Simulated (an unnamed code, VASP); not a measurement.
## Au: VASP beside the unnamed code

```
Au
1.0
     3.98014    0.00000    0.00000
     0.00000    3.98014    0.00000
     0.00000    0.00000    3.98014
Au
3
Direct
  0.00000 0.50000 0.50000
  0.50000 0.00000 0.50000
  0.50000 0.50000 0.00000
```

Alike in both runs: functional PBE; k mesh 6 × 6 × 6; occupations gaussian, width 0.1 eV; no spin polarisation.

The unnamed code relaxed the structure, and its values are those at the end. VASP's run is a single point on that final structure, the one shown.

|  | VASP | unnamed code |
| --- | --- | --- |
| version | VASP 6.6.1 | unnamed code |
| potentials or method | VASP PAW PBE potentials, release 64 (Au), cutoff 500 eV | scalar-relativistic, plane waves, PAW |
| valence electrons in the cell | 33 | 57 |

```tsv
	VASP	unnamed code	unnamed code less VASP
gap on the k mesh at the Fermi level (eV)	none	none	-
pressure (GPa)	0.0	0.2	+0.18
```

A gap of «none» marks a metal or a gap that the smearing closes. With one functional, cell and mesh, what is left measures potentials, basis and numerics. VASP's potentials hold 33 valence electrons a cell and the unnamed code's 57, so a difference there can come from the potentials and not from the codes.

Spin-orbit coupling is off throughout.

How long it took:

|  | VASP | unnamed code |
| --- | --- | --- |
| wall time | not given | 4.6 s |
| run on | 1 core | 2 threads |
| processor | Intel Xeon 8259CL | Intel Xeon Platinum 8488C (Sapphire Rapids) |
| launch command | `mpirun -np 1 vasp_std > vasp.out` | `dft run input.yaml --threads 2 --pin off --max-ram 5120MiB --backend cpu --events-out ev --progress --plain --runs-dir out` |

Each run was timed once on a shared host, so it is rough. The unnamed code's time covers its whole relaxation, of 5 steps. The unnamed code was a development build. These times show the scale of the cost.
